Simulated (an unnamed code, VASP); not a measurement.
# Two plane-wave programs on Si3O

```
CELL_PARAMETERS angstrom
4.34260 0.05762 0.64786
0.06784 3.53232 -0.08450
1.32693 -0.19745 9.12403
ATOMIC_POSITIONS crystal
Si 0.90282 0.51859 0.24086
Si 0.05288 0.61628 0.68060
Si 0.52954 0.03284 0.24561
Si 0.47423 0.66123 0.80836
Si 0.22116 0.56751 0.40647
Si 0.39759 0.36953 0.05234
O 0.38500 0.11576 0.89111
O 0.03677 0.11827 0.67464
```

Change from the starting cell: Cu3Au (L1_2) type (Pm-3m, No. 221); cell x2, atoms moved at random (sigma 0.05 Å) and cell strained at random (1.5 %), then relaxed without symmetry.

Alike in both runs: functional PBE; k mesh 6 × 6 × 4; occupations gaussian, width 0.1 eV; no spin polarisation.

The unnamed code relaxed the structure, and its values are those at the end. VASP's run is a single point on that final structure, the one shown.

|  | VASP | unnamed code |
| --- | --- | --- |
| version | VASP 6.6.1 | unnamed code |
| potentials or method | VASP PAW PBE potentials, release 64 (Si, O) | scalar-relativistic, plane waves, PAW |
| plane-wave cutoff (eV) | 520 | 420 |
| valence electrons in the cell | 36 | 36 |

The unnamed code gave:

| Item | Value |
| --- | --- |
| gap on the k mesh at the Fermi level (eV) | none |
| pressure (GPa) | 0.0 |
| rms of the force components (eV/Å) | 0.005 |

Q: What did VASP give for the same quantities?

A: gap on the k mesh at the Fermi level (eV): none; pressure (GPa): 0.0; rms of the force components (eV/Å): 0.013.

A gap of «none» marks a metal or a gap that the smearing closes. The functional is the same, so the differences come from potentials, cutoffs and numerics.

Time and hardware:

- unnamed code: 18 min of wall time on 1 thread of an Intel Xeon Platinum 8488C (Sapphire Rapids), started by `dft run input.yaml --threads 1 --pin off --max-ram 2560MiB --backend cpu --events-out ev --progress --plain --runs-dir out`.

Each time is that of a single run on a host shared with other jobs, which can slow it. The unnamed code's time covers its whole relaxation, of 62 steps. The unnamed code was a development build. These times show the scale of the cost.
